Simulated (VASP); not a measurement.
BeC64 (a cell with a defect), 65 atoms in the cell. The cell holds a defect, 65 atoms: a = 7.108 Å, b = 7.108 Å, c = 7.108 Å, α = 90.00°, β = 90.00°, γ = 90.00°. 

```yaml
Program: VASP 6.6.1
Task: single point
Functional: PBEsol
Potentials_or_basis: VASP PAW PBE potentials, release 64 (C, Be)
Cutoff: 520 eV
k_mesh: 3 × 3 × 3
Occupations: fermi-dirac, width 0.05 eV
Spin: no spin polarisation
Dipole_correction: no
Charge: 2
Further_INCAR_settings: LREAL = Auto; ALGO = Normal; EDIFF = 1e-06; NBANDS = 167; NELECT = 256.0
```

Potentials or basis: VASP PAW PBE potentials, release 64 (C, Be).

Command:

```console
$ cat potpaw_PBE.64/C/POTCAR potpaw_PBE.64/Be/POTCAR > POTCAR
$ mpirun -np 4 vasp_std > vasp.out
```

Hardware: 4 MPI ranks on Intel(R) Xeon(R) Platinum 8259CL CPU @ 2.50GHz (Skylake/Cascade Lake), with other jobs on the host.

How long does it take, and how much memory?

Wall time 9.2 min on 4 MPI ranks on Intel(R) Xeon(R) Platinum 8259CL CPU @ 2.50GHz (Skylake/Cascade Lake) (shared host), peak memory 0.74 GiB a rank. Counts: scf iterations 15, k points 14.
